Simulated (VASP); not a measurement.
# GaAs (I-4m2) in VASP: G0W0 quasiparticle levels with PBE

Aim: the G0W0 quasiparticle levels of GaAs with PBE.

Everything below comes from runs of VASP 6.6.1. Logs are shortened: lines on timing, memory, paths and dates and some standing lists are left out, and cuts for length are marked.

## 1. The cell of the first run

It takes space group I-4m2 (No. 119, tetragonal). Conventional cell: a = 4.007 Å, b = 4.007 Å, c = 5.525 Å, α = 90.00°, β = 90.00°, γ = 90.00°. Within 3.2 Å of Ga (site symmetry -4m2) lie 4 As at 2.43 Å. As (site symmetry -4m2) has 4 Ga at 2.43 Å within 3.2 Å.

## 2. G0W0 quasiparticle levels, PBE

POSCAR

```
GaAs
1.0
    0.0000000000      2.8330850941      2.8330850941
    2.7622579668      0.0000000000      2.8330850941
    2.7622579668      2.8330850941      0.0000000000
Ga As
1 1
Direct
    0.0000000000      0.0000000000      0.0000000000
    0.2500000000      0.2500000000      0.2500000000
```

INCAR.step1

```
ALGO = Normal
EDIFF = 1E-8
ENCUT = 500
GGA = PE
ISMEAR = 0
LASPH = True
LCHARG = False
LREAL = False
LWAVE = True
NELM = 60
PREC = Accurate
SIGMA = 0.01
```

INCAR.step2

```
ALGO = Exact
EDIFF = 1E-8
ENCUT = 500
GGA = PE
ISMEAR = 0
ISTART = 1
LASPH = True
LCHARG = False
LOPTICS = True
LREAL = False
LWAVE = True
NBANDS = 193
NELM = 1
PREC = Accurate
SIGMA = 0.01
```

INCAR.step3

```
ALGO = EVGW0
EDIFF = 1E-8
ENCUT = 500
ENCUTGW = 150.0
GGA = PE
ISMEAR = 0
ISTART = 1
LASPH = True
LCHARG = False
LREAL = False
LWAVE = False
NBANDS = 193
NBANDSGW = 17
NELMGW = 1
NOMEGA = 96
OMEGAMAX = 20
PREC = Accurate
PRECFOCK = Fast
SIGMA = 0.01
```

KPOINTS

```
k-points
0
Gamma
  4 4 4
```

Potentials or basis: VASP PAW PBE potentials, release 64 (Ga_d_GW, As_GW).

Command:

```bash
$ cat potpaw_PBE.64/Ga_d_GW/POTCAR potpaw_PBE.64/As_GW/POTCAR > POTCAR
$ cp INCAR.step1 INCAR
$ mpirun -np 1 vasp_std > vasp.out
$ cp INCAR.step2 INCAR
$ mpirun -np 1 vasp_std > vasp.out
$ cp INCAR.step3 INCAR
$ mpirun -np 1 vasp_std > vasp.out
```

OUTCAR:

```text
EDIFF = 1E-8
   ENCUT = 500
   ENCUTGW = 150.0
   GGA = PE
   ISMEAR = 0
   ISTART = 1
   LASPH = True
   LREAL = False
   NELMGW = 1
   PREC = Accurate
   PRECFOCK = Fast

 ion  position               nearest neighbor table
   1  0.000  0.000  0.000-   2 2.43   2 2.43   2 2.43   2 2.43
   2  0.250  0.250  0.250-   1 2.43   1 2.43   1 2.43   1 2.43

  LATTYP: Found a body centered tetragonal cell.
 ALAT       =     4.0065873634
 C/A-ratio  =     1.3788582233

  Lattice vectors:

 A1 = (  -2.7622579668,   0.0000000000,  -2.8330850941)
 A2 = (  -2.7622579668,   0.0000000000,   2.8330850941)
 A3 = (   2.7622579668,   2.8330850941,   0.0000000000)

Analysis of symmetry for initial positions (statically):
=====================================================================
 Subroutine PRICEL returns:
 Original cell was already a primitive cell.

 Routine SETGRP: Setting up the symmetry group for a
 body centered tetragonal supercell.

 Subroutine GETGRP returns: Found  8 space group operations
 (whereof  8 operations were pure point group operations)
 out of a pool of 16 trial point group operations.

The static configuration has the point symmetry D_2d.

Analysis of symmetry for dynamics (positions and initial velocities):
=====================================================================
 Subroutine PRICEL returns:
 Original cell was already a primitive cell.

 Routine SETGRP: Setting up the symmetry group for a
 body centered tetragonal supercell.

 Subroutine GETGRP returns: Found  8 space group operations
 (whereof  8 operations were pure point group operations)
 out of a pool of 16 trial point group operations.

The dynamic configuration has the point symmetry D_2d.

 Subroutine INISYM returns: Found  8 space group operations
 (whereof  8 operations are pure point group operations),
 and found     1 'primitive' translations

----------------------------------------------------------------------------------------

                                     Primitive cell

  volume of cell :      44.3418

  direct lattice vectors                    reciprocal lattice vectors
     0.000000000  2.833085094  2.833085094    -0.181011334  0.176486051  0.176486051
     2.762257967  0.000000000  2.833085094     0.181011334 -0.176486051  0.176486051
     2.762257967  2.833085094  0.000000000     0.181011334  0.176486051 -0.176486051

  length of vectors
     4.006587363  3.956821986  3.956821986     0.308317621  0.308317621  0.308317621

  position of ions in fractional coordinates (direct lattice)
     0.000000000  0.000000000  0.000000000
     0.250000000  0.250000000  0.250000000

  ion indices of the primitive-cell ions
   primitive index   ion index
                 1           1
                 2           2

----------------------------------------------------------------------------------------

 KPOINTS: k-points

Automatic generation of k-mesh.
 Grid dimensions read from file:
 generate k-points for:    4    4    4

 Generating k-lattice:

  Cartesian coordinates                     Fractional coordinates (reciprocal lattice)
    -0.045252834  0.044121513  0.044121513     0.250000000 -0.000000000 -0.000000000
     0.045252834 -0.044121513  0.044121513     0.000000000  0.250000000  0.000000000
     0.045252834  0.044121513 -0.044121513     0.000000000  0.000000000  0.250000000

  Length of vectors
     0.077079405  0.077079405  0.077079405

  Shift w.r.t. Gamma in fractional coordinates (k-lattice)
     0.000000000  0.000000000  0.000000000

 Subroutine IBZKPT returns following result:
 ===========================================

 Found     13 irreducible k-points:

 Following reciprocal coordinates:
            Coordinates               Weight
  0.000000  0.000000  0.000000      1.000000
  0.250000  0.000000  0.000000      8.000000
  0.500000  0.000000  0.000000      4.000000
  0.250000  0.250000  0.000000      4.000000
  0.500000  0.250000  0.000000     16.000000
 -0.250000  0.250000  0.000000      8.000000
  0.500000  0.500000  0.000000      2.000000
  0.000000  0.250000  0.250000      2.000000
  0.500000  0.250000  0.250000      4.000000
 -0.250000  0.250000  0.250000      8.000000
 -0.250000  0.500000  0.250000      4.000000
  0.500000 -0.250000  0.250000      2.000000
  0.000000  0.500000  0.500000      1.000000
   k-points           NKPTS =     13   k-points in BZ     NKDIM =     64   number of bands    NBANDS=    193
   number of dos      NEDOS =    301   number of ions     NIONS =      2
   total plane-waves  NPLWV =  27000
   dimension x,y,z NGX =    30 NGY =   30 NGZ =   30
   dimension x,y,z NGXF=    60 NGYF=   60 NGZF=   60
   ions per type =               1   1
   NGX,Y,Z   is equivalent  to a cutoff of  12.45, 12.60, 12.60 a.u.
   NGXF,Y,Z  is equivalent  to a cutoff of  24.90, 25.21, 25.21 a.u.
 SYSTEM =  unknown system
   PREC   = accura    normal or accurate (medium, high low for compatibility)
   ISTART =      1    job   : 0-new  1-cont  2-samecut
   ICHARG =      0    charge: 1-file 2-atom 10-const
   ISPIN  =      1    spin polarized calculation?
   LNONCOLLINEAR =      F non collinear calculations
   LSORBIT =      F    spin-orbit coupling
   LASPH  =      T    aspherical Exc in radial PAW
   ENCUT  =  500.0 eV  36.75 Ry    6.06 a.u.   7.30  7.21  7.21*2*pi/ulx,y,z
   NELM   =     60;   NELMIN=  2; NELMDL=  0     # of ELM steps
   EDIFF  = 0.1E-07   stopping-criterion for ELM
   LREAL  =      F    real-space projection
   EDIFFG = 0.1E-06   stopping-criterion for IOM
   NSW    =      0    number of steps for IOM
   IBRION =     -1    ionic relax: 0-MD 1-quasi-New 2-CG
   NFREE  =      0    steps in history (QN), initial steepest desc. (CG)
   ISIF   =      0    stress and relaxation
   ISYM   =      3    0-nonsym 1-usesym 2-fastsym
   POTIM  = 0.5000    time-step for ionic-motion
   TEBEG  =    0.0;   TEEND  =   0.0 temperature during run
   PSTRESS=    0.0 pullay stress
   NELECT =      18.0000    total number of electrons
   NUPDOWN=      -1.0000    fix difference up-down
   EMIN   =  10.00;   EMAX   =-10.00  energy-range for DOS
   EFERMI =   0.00;   METHOD = LEGACY
   ISMEAR =     0;   SIGMA  =   0.01  broadening in eV -4-tet -1-fermi 0-gaus
   EFERMI_NEDOS =   21; number of points for ismear=-14 and -15
   IALGO  =     38    algorithm
   IMIX   =      4    mixing-type and parameters
     AMIX     =   0.40;   BMIX     =  1.00
     AMIX_MAG =   1.60;   BMIX_MAG =  1.00
  volume/ion in A,a.u.               =      22.17       149.62
  Fermi-wavevector in a.u.,A,eV,Ry     =   1.212163  2.290657 19.991587  1.469340
  Thomas-Fermi vector in A             =   2.347656
   LORBIT       =      0    0 simple, 1 ext, 2 COOP (PROOUT), +10 PAW based schemes
   GGA     = PE    functional components
   LHFCALC =     T    Hartree Fock is set to
   PRECFOCK=fast      Normal, Fast or Accurate (Low or Medium for compatibility)
   ENCUT4O =  -1.0   cutoff for four orbital integrals eV
   NKREDX  =     1    reduce k-point grid by
   NKREDY  =     1    reduce k-point grid by
   NKREDZ  =     1    reduce k-point grid by
   AEXX    =    1.0000 exact exchange contribution
   HFSCREEN=    0.0000 screening length (either q_TF or 0.3 A-1)
   HFSCREENC=   0.0000 screening length for correlation (either q_TF or 0.3 A-1)
   ENCUTFOCK=  -1.0 apply spherical cutoff to Coloumb kernel
   IVDW    =     0    specifies the selected vdW correction
   LEPSILON=     F    determine dielectric tensor
   LRPA    =     F    only Hartree local field effects (RPA)
   LRPAFORCE           =     F    calculate RPA forces
   ENCUTGW             = 150.0    cutoff for response function in eV
   ENCUTGWSOFT         = 120.0    soft cutoff for Coulomb kernel in GW response function in eV
   ENCUTLF             =  -1.0    cutoff for local field effects
   NELMGW              =     1    number of iterations in solving QP/BSE equation
   NELMHF              =     1    number of iterations in the inner HF iteration
   NKREDLFX            =     1    NKREDLFY  =   1   NKREDLFZ  =   1
 non-spin polarized calculation
 Gauss-broadening in eV      SIGMA  =   0.01
  energy-cutoff  :      500.00
  volume of cell :       44.34
 maximum number of plane-waves:      1142
 NGX is ok and might be reduce to    30
   NGX = 15   NGY = 15   NGZ = 15
 maximum number of plane-waves:       196

 QP shifts <psi_nk| G(iteration)W_0 |psi_nk>: iteration 1
 for sc-GW calculations column KS-energies equals QP-energies in previous step
 and V_xc(KS)=  KS-energies - (<T + V_ion + V_H > + <T+V_H+V_ion>^1  + <V_x>^1)

 k-point   1 :       0.0000    0.0000    0.0000
  band No.  KS-energies  QP-energies   sigma(KS)   V_xc(KS)     V^pw_x(r,r')   Z            occupation Imag(sigma)

      1     -10.8227     -13.0525     -25.0233     -21.7031     -35.0278       0.6716       2.0000       0.1895
      2     -10.8227     -13.0525     -25.0233     -21.7031     -35.0278       0.6716       2.0000       0.1895
      3     -10.8161     -13.0453     -25.0285     -21.7086     -35.0387       0.6715       2.0000       0.1911
      4     -10.7405     -12.9997     -25.1613     -21.8125     -35.1467       0.6746       2.0000       0.1610
      5     -10.7363     -12.9874     -25.1551     -21.8076     -35.1413       0.6725       2.0000       0.1598
      6      -8.7921      -9.2032     -11.8239     -11.1602     -18.1647       0.6194       2.0000       0.8703
[... 9 lines left out ...]
     16      14.4148      14.3067     -10.0220      -9.8766      -4.5075       0.7431       0.0000      -0.2858
     17      15.4265      15.1279      -8.1518      -7.7542      -2.2618       0.7514       0.0000      -0.4802

 k-point   2 :       0.2500    0.0000    0.0000
  band No.  KS-energies  QP-energies   sigma(KS)   V_xc(KS)     V^pw_x(r,r')   Z            occupation Imag(sigma)

      1     -10.8658     -13.0449     -24.7111     -21.4603     -34.6621       0.6703       2.0000       0.2061
      2     -10.8108     -13.0444     -25.0515     -21.7260     -35.0595       0.6717       2.0000       0.1879
      3     -10.8066     -13.0360     -25.0477     -21.7296     -35.0595       0.6719       2.0000       0.1888
      4     -10.7407     -12.9959     -25.1591     -21.8126     -35.1476       0.6739       2.0000       0.1607
      5     -10.7352     -12.9875     -25.1565     -21.8098     -35.1462       0.6730       2.0000       0.1595
      6      -8.0794      -8.5345     -12.2449     -11.5502     -18.4057       0.6551       2.0000       0.8411
[... 9 lines left out ...]
     16      13.2679      13.0785      -8.8558      -8.6036      -3.4124       0.7512       0.0000      -0.2653
     17      16.0887      15.9742      -8.9454      -8.7939      -2.8791       0.7554       0.0000      -0.4776

 k-point   3 :       0.5000    0.0000    0.0000
  band No.  KS-energies  QP-energies   sigma(KS)   V_xc(KS)     V^pw_x(r,r')   Z            occupation Imag(sigma)
[... 190 lines left out ...]
      1     -10.9230     -13.0555     -24.4976     -21.3044     -34.4234       0.6678       2.0000       0.2189
      2     -10.7875     -13.0325     -25.1074     -21.7755     -35.1212       0.6738       2.0000       0.1818
      3     -10.7732     -13.0105     -25.1079     -21.7822     -35.1278       0.6727       2.0000       0.1837
      4     -10.7462     -12.9932     -25.1290     -21.7884     -35.1180       0.6726       2.0000       0.1618
      5     -10.7374     -12.9878     -25.1569     -21.8158     -35.1503       0.6736       2.0000       0.1602
      6      -6.1563      -6.5818     -13.1254     -12.5112     -18.6956       0.6928       2.0000       0.6513
[... 9 lines left out ...]
     16      17.2561      17.1588      -9.6694      -9.5390      -3.4448       0.7466       0.0000      -0.5976
     17      17.5251      17.4966     -10.0784     -10.0391      -3.6288       0.7234       0.0000      -0.5799

 k-point  13 :       0.0000    0.5000    0.5000
  band No.  KS-energies  QP-energies   sigma(KS)   V_xc(KS)     V^pw_x(r,r')   Z            occupation Imag(sigma)

      1     -10.9372     -13.0726     -24.4786     -21.2833     -34.4013       0.6683       2.0000       0.2195
      2     -10.7699     -13.0146     -25.1179     -21.7856     -35.1244       0.6736       2.0000       0.1783
      3     -10.7699     -13.0146     -25.1179     -21.7856     -35.1244       0.6736       2.0000       0.1783
      4     -10.7699     -13.0146     -25.1179     -21.7856     -35.1244       0.6736       2.0000       0.1783
      5     -10.7213     -12.9753     -25.1784     -21.8384     -35.1813       0.6748       2.0000       0.1585
      6      -6.1290      -6.5486     -13.0390     -12.4322     -18.5802       0.6915       2.0000       0.6559
[... 9 lines left out ...]
     16      17.4357      17.2520     -10.1122      -9.8684      -4.0519       0.7534       0.0000      -0.5395
     17      17.4357      17.2520     -10.1122      -9.8684      -4.0519       0.7534       0.0000      -0.5395
```

Wall time 3 min (1 thread of Intel Xeon 6975P-C (Granite Rapids), shared host); peak memory 0.53 GiB.

Results:

```yaml
Quasiparticle_gap: 1.45 eV
Least_direct_quasiparticle_gap: 1.45 eV
Band_gap_of_the_starting_levels_on_the_mesh: 0.54 eV
Least_direct_gap_of_the_starting_levels_on_the_mesh: 0.54 eV
```

Caveat: the k points lie up to 0.48 Å⁻¹ apart; bands, screening cutoff and mesh are small and nothing is extrapolated, so the quasiparticle values aren't converged.
